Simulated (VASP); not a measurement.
# Ir in VASP: single point with PBE

Aim: the single point of Ir with PBE.

Everything below comes from runs of VASP 6.6.1. Logs are shortened: lines on timing, memory, paths and dates and some standing lists are left out, and cuts for length are marked.

**1. The cell of the first run**

The cell holds a slab with vacuum, 4 atoms: a = 2.720 Å, b = 2.720 Å, c = 31.851 Å, α = 90.00°, β = 90.00°, γ = 120.00°.

**2. Single point, PBE**

INCAR reads:

```
PREC = Accurate
ENCUT = 400
EDIFF = 1E-6
ISMEAR = 1
SIGMA = 0.1
LREAL = F
LASPH = T
NELM = 120
ALGO = Normal
ISIF = 2
LWAVE = F
LCHARG = T
LDIPOL = T
IDIPOL = 3
DIPOL = 0.5 0.5 0.697
GGA = PE
LELF = T
LVHAR = T
LVACPOTAV = T
NBANDS = 26
GGA_COMPAT = F
NELMDL = -8
```

KPOINTS reads:

```
regular mesh
0
Gamma
  15 15 1
```

POSCAR reads:

```
Ir
1.0
    2.7197522494      0.0000000000      0.0000000000
   -1.3598761247      2.3553745400      0.0000000000
    0.0000000000      0.0000000000     31.8506470194
Ir
4
Direct
    0.3333333333      0.6666666667      0.5915674394
    0.0000000000      1.0000000000      0.6630672463
    0.6666666667      0.3333333333      0.7327689085
    0.3333333333      0.6666666667      0.8016844622
```

Potentials or basis: VASP PAW PBE potentials, release 64 (Ir).

The run is started by

```console
> cat potpaw_PBE.64/Ir/POTCAR > POTCAR
> mpirun -np 1 vasp_std > vasp.out
```

OUTCAR:

```text
PREC = Accurate
   ENCUT = 400
   EDIFF = 1E-6
   ISMEAR = 1
   LREAL = F
   LASPH = T
   NELM = 120
   ISIF = 2
   GGA = PE
   NELMDL = -8

 ion  position               nearest neighbor table
   1  0.333  0.667  0.592-   2 2.77   2 2.77   2 2.77
   2  0.000  0.000  0.663-   3 2.72   3 2.72   3 2.72   1 2.77   1 2.77   1 2.77
   3  0.667  0.333  0.733-   4 2.70   4 2.70   4 2.70   2 2.72   2 2.72   2 2.72
   4  0.333  0.667  0.802-   3 2.70   3 2.70   3 2.70

  LATTYP: Found a hexagonal cell.
 ALAT       =     2.7197522494
 C/A-ratio  =    11.7108633797

  Lattice vectors:

 A1 = (   2.7197522494,   0.0000000000,   0.0000000000)
 A2 = (  -1.3598761247,   2.3553745400,   0.0000000000)
 A3 = (   0.0000000000,   0.0000000000,  31.8506470194)

Analysis of symmetry for initial positions (statically):
=====================================================================
 Subroutine PRICEL returns:
 Original cell was already a primitive cell.

 Routine SETGRP: Setting up the symmetry group for a
 hexagonal supercell.

 Subroutine GETGRP returns: Found  6 space group operations
 (whereof  6 operations were pure point group operations)
 out of a pool of 24 trial point group operations.

The static configuration has the point symmetry C_3v.

Analysis of symmetry for dynamics (positions and initial velocities):
=====================================================================
 Subroutine PRICEL returns:
 Original cell was already a primitive cell.

 Routine SETGRP: Setting up the symmetry group for a
 hexagonal supercell.

 Subroutine GETGRP returns: Found  6 space group operations
 (whereof  6 operations were pure point group operations)
 out of a pool of 24 trial point group operations.

The dynamic configuration has the point symmetry C_3v.

 Subroutine INISYM returns: Found  6 space group operations
 (whereof  6 operations are pure point group operations),
 and found     1 'primitive' translations

----------------------------------------------------------------------------------------

                                     Primitive cell

  volume of cell :     204.0364

  direct lattice vectors                    reciprocal lattice vectors
     2.719752249  0.000000000  0.000000000     0.367680549  0.212280464  0.000000000
    -1.359876125  2.355374540  0.000000000     0.000000000  0.424560928  0.000000000
     0.000000000  0.000000000 31.850647019     0.000000000  0.000000000  0.031396536
[... 93 lines left out ...]
   NFREE  =      0    steps in history (QN), initial steepest desc. (CG)
   ISIF   =      2    stress and relaxation
   ISYM   =      2    0-nonsym 1-usesym 2-fastsym
   POTIM  = 0.5000    time-step for ionic-motion
   TEBEG  =    0.0;   TEEND  =   0.0 temperature during run
   PSTRESS=    0.0 pullay stress
   NELECT =      36.0000    total number of electrons
   NUPDOWN=      -1.0000    fix difference up-down
   EMIN   =  10.00;   EMAX   =-10.00  energy-range for DOS
   EFERMI =   0.00;   METHOD = LEGACY
   ISMEAR =     1;   SIGMA  =   0.10  broadening in eV -4-tet -1-fermi 0-gaus
   EFERMI_NEDOS =   21; number of points for ismear=-14 and -15
   IALGO  =     38    algorithm
   IMIX   =      4    mixing-type and parameters
     AMIX     =   0.40;   BMIX     =  1.00
     AMIX_MAG =   1.60;   BMIX_MAG =  1.00
  volume/ion in A,a.u.               =      51.01       344.23
  Fermi-wavevector in a.u.,A,eV,Ry     =   0.918205  1.735156 11.471086  0.843101
  Thomas-Fermi vector in A             =   2.043261
   LORBIT       =      0    0 simple, 1 ext, 2 COOP (PROOUT), +10 PAW based schemes
   GGA     = PE    functional components
   LHFCALC =     F    Hartree Fock is set to
   AEXX    =    0.0000 exact exchange contribution
   IVDW    =     0    specifies the selected vdW correction
   LEPSILON=     F    determine dielectric tensor
   LRPA    =     F    only Hartree local field effects (RPA)
 non-spin polarized calculation
 Methfessel and Paxton  Order N= 1 SIGMA  =   0.10
  energy-cutoff  :      400.00
  volume of cell :      204.04
 maximum number of plane-waves:      3781
 NGX is ok and might be reduce to    18

 dipolmoment           0.000000      0.000000      0.006183 electrons x Angstroem

 number of electron      36.0000002 magnetization

 dipolmoment           0.000000      0.000000     -0.000733 electrons x Angstroem

 Free energy of the ion-electron system (eV)
  ---------------------------------------------------
  ext. energy  EPLUGINS =         0.00000000
  ---------------------------------------------------
  free energy    TOTEN  =       -33.59230546 eV

  energy without entropy =      -33.59243326  energy(sigma->0) =      -33.59234806

 E-fermi :  -1.1007     XC(G=0):  -4.5067

 val. band max:       -1.1022376561   @ k =   0.4667   0.0000   0.0000
 cond. band min:      -1.0700279476   @ k =   0.2667   0.1333   0.0000
 fundamental gap:      0.0322097085
 Fermi energy:        -1.1006847455

 k-point     1 :       0.0000    0.0000    0.0000
  band No.  band energies     occupation
      1     -11.5367      2.00000
      2     -10.0544      2.00000
      3      -8.9096      2.00000
      4      -8.7813      2.00000
      5      -5.1181      2.00000
      6      -4.9770      2.00000
[... 685 lines left out ...]
     25       5.8894      0.00000
     26       5.9442      0.00000

 [... further k-points ...]

------------------------ aborting loop because EDIFF is reached ----------------------------------------

  FORCE on cell =-STRESS in cart. coord.  units (eV):
  Direction    XX          YY          ZZ          XY          YZ          ZX
  --------------------------------------------------------------------------------------
  -------------------------------------------------------------------------------------
  Total       -2.3825809     -2.3825809     -1.7069081      0.0000000     -0.0000000      0.0000000
  in kB      -18.7090037    -18.7090037    -13.4033434      0.0000000     -0.0000000      0.0000000
  external PRESSURE =     -16.9404503 kB  Pullay stress =       0.0000000 kB

 VOLUME and BASIS-vectors are now :
 -----------------------------------------------------------------------------
  energy-cutoff  :      400.00
  volume of cell :      204.04
      direct lattice vectors                 reciprocal lattice vectors
     2.719752249  0.000000000  0.000000000     0.367680549  0.212280464  0.000000000
    -1.359876125  2.355374540  0.000000000     0.000000000  0.424560928  0.000000000
     0.000000000  0.000000000 31.850647019     0.000000000  0.000000000  0.031396536

 POSITION                                       TOTAL-FORCE (eV/Angst)
 -----------------------------------------------------------------------------------
     -0.00000      1.57025     18.84181         0.000000      0.000000      0.673340
      0.00000      0.00000     21.11912        -0.000000      0.000000     -0.535680
      1.35988      0.78512     23.33916         0.000000     -0.000000     -0.206087
     -0.00000      1.57025     25.53417        -0.000000      0.000000      0.068427
 -----------------------------------------------------------------------------------
    total drift:                                0.000000     -0.000000      0.000236

  FREE ENERGIE OF THE ION-ELECTRON SYSTEM (eV)
  ---------------------------------------------------
  free  energy   TOTEN  =       -33.5923054569 eV

  energy  without entropy=      -33.5924332637  energy(sigma->0) =      -33.59234806

 vacuum level on the upper side and lower side of the slab         4.368         4.395
```

OSZICAR:

```text
N       E                     dE             d eps       ncg     rms          rms(c)
DAV:   1     0.286880634319E+03    0.28688E+03   -0.12262E+04  1420   0.925E+02
DAV:   2    -0.104252747264E+02   -0.29731E+03   -0.27234E+03  1512   0.322E+02
DAV:   3    -0.349077160042E+02   -0.24482E+02   -0.22246E+02  1882   0.831E+01
[... 31 lines left out ...]
DAV:  35    -0.335922670422E+02   -0.26321E-04   -0.72983E-06  1330   0.154E-02    0.179E-02
DAV:  36    -0.335922763585E+02   -0.93163E-05   -0.21944E-06  1252   0.103E-02    0.177E-02
DAV:  37    -0.335922849128E+02   -0.85543E-05   -0.22014E-06  1216   0.516E-03    0.156E-02
DAV:  38    -0.335922903708E+02   -0.54581E-05   -0.13696E-06  1174   0.754E-03    0.905E-03
DAV:  39    -0.335923050903E+02   -0.14719E-04   -0.91579E-06  1236   0.161E-02    0.627E-03
DAV:  40    -0.335923054569E+02   -0.36661E-06   -0.56572E-07   976   0.622E-03
   1 F= -.33592305E+02 E0= -.33592348E+02  d E =0.127807E-03
```

Wall time 5 min (1 thread of Intel Xeon 8481C, shared host); peak memory 0.28 GiB.

Results:

```
Free energy            : -33.5923 eV
Largest force          : 0.673 eV/Å
Band gap on the k mesh : zero (bands 18 and 19 overlap by 2.16 eV)
```

Forces on the atoms (eV/Å):
```
Ir   0.000  0.000  0.673
Ir   0.000  0.000 -0.536
Ir   0.000  0.000 -0.206
Ir   0.000  0.000  0.068
```

Levels at points of the mesh, in eV from the Fermi level:
| k point | band 13 | band 14 | band 15 | band 16 | band 17 | band 18 | band 19 | band 20 | band 21 | band 22 |
| --- | --- | --- | --- | --- | --- | --- | --- | --- | --- | --- |
| (0.00, 0.00, 0.00) | -3.03 | -2.86 | -2.86 | -1.20 | -1.20 | -0.80 | -0.80 | -0.71 | 0.09 | 0.09 |

Caveat: spin-orbit coupling is left out, which moves the levels of the heavy elements.

The gap in the log of VASP goes by the Fermi energy; the results here count the filled bands.